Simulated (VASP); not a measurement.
Wanted: the native input for a VASP 6.6.1 run.

```
Task                   : single point
Functional             : r2SCAN
Potentials or basis    : VASP PAW PBE potentials, release 64 (Ni)
Cutoff                 : 520 eV
k mesh                 : 15 × 15 × 15
Occupations            : methfessel-paxton, width 1 eV
Spin                   : no spin polarisation
Dipole correction      : no
Further INCAR settings : ALGO = Normal; EDIFF = 1e-06; NBANDS = 11
```

Ni:

```xyz
1
Lattice="0.0000 1.7331 1.7331 1.7331 0.0000 1.7331 1.7331 1.7331 0.0000" Properties=species:S:1:pos:R:3 pbc="T T T"
Ni    0.0000    0.0000    0.0000
```

The input as run:

POSCAR

```
Ni
1.0
    0.0000000000      1.7330608651      1.7330608651
    1.7330608651      0.0000000000      1.7330608651
    1.7330608651      1.7330608651      0.0000000000
Ni
1
Direct
    0.0000000000      0.0000000000      0.0000000000
```

INCAR.step1

```
SYSTEM = Ni
ALGO = Normal ; EDIFF = 1E-4
ENCUT = 520 ; GGA = PE
ISMEAR = 1 ; LASPH = .True.
LCHARG = .False. ; LREAL = .False.
LWAVE = .True. ; NBANDS = 11
NELM = 60 ; PREC = Accurate
SIGMA = 1.0
```

INCAR.step2

```
SYSTEM = Ni
ALGO = Normal ; EDIFF = 1E-6
ENCUT = 520 ; ISIF = 2
ISMEAR = 1 ; ISTART = 1
LASPH = .True. ; LCHARG = .False.
LMIXTAU = .True. ; LREAL = .False.
LWAVE = .False. ; METAGGA = R2SCAN
NBANDS = 11 ; NELM = 60
PREC = Accurate ; SIGMA = 1.0
```

KPOINTS

```
k-points
0
Gamma
  15 15 15
  0 0 0
```

Potentials or basis: VASP PAW PBE potentials, release 64 (Ni).

Launch:

```bash
$ cat potpaw_PBE.64/Ni/POTCAR > POTCAR
$ cp INCAR.step1 INCAR
$ mpirun -np 1 vasp_std > vasp.out
$ cp INCAR.step2 INCAR
$ mpirun -np 1 vasp_std > vasp.out
```

It gave:

```
Pressure               : 0.0 GPa
Band gap on the k mesh : zero (band 5 reaches 9.76 eV, above the bottom of band 6 at 8.66 eV)
```

Caveat: the PAW data sets were made with another functional, which shifts forces and pressure a little; the run has no spin polarisation.

It took 31 s on 1 thread of AMD EPYC 9R45 96-Core Processor (Zen 5), on a shared host, peak memory 0.1 GiB.
